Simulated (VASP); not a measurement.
A run of VASP 6.6.1:

The input INCAR:

```
PREC = Accurate ; ENCUT = 520
EDIFF = 1E-7 ; ISMEAR = 0
SIGMA = 0.1 ; LREAL = F
LASPH = T ; NELM = 150
ALGO = Normal ; ISIF = 2
LWAVE = F ; LCHARG = F
ISPIN = 2 ; MAGMOM = 3 3 3 3 3 3 3 3
LORBIT = 11 ; LMAXMIX = 4
GGA = PS ; NBANDS = 62
```

Contents of KPOINTS:

```
Automatic mesh
0
Gamma
  4 4 4
```

The input POSCAR:

```
Cr
1.0
    4.7339433259      0.0000000000      0.0000000000
    0.0000000000      4.7339433259      0.0000000000
    0.0000000000      0.0000000000      4.7339433259
Cr
8
Direct
    0.5000000000      0.5000000000      0.5000000000
    0.0000000000      0.0000000000      0.0000000000
    0.2500000000      0.0000000000      0.5000000000
    0.5000000000      0.2500000000      0.0000000000
    0.5000000000      0.7500000000      0.0000000000
    0.7500000000      0.0000000000      0.5000000000
    0.0000000000      0.5000000000      0.7500000000
    0.0000000000      0.5000000000      0.2500000000
```

Potentials or basis: VASP PAW PBE potentials, release 64 (Cr_pv).

Launch:

```sh
$ cat potpaw_PBE.64/Cr_pv/POTCAR > POTCAR
$ mpirun -np 1 vasp_std > vasp.out
```

Hardware: 1 thread of Intel(R) Xeon(R) 6975P-C (Granite Rapids) (shared host).

**Question.** Estimate the wall time of this run.

**Answer.** It took 89 s on 1 thread of Intel(R) Xeon(R) 6975P-C (Granite Rapids), with other jobs on the host, peak memory 0.28 GiB. Counts: scf iterations 20, k points 10.
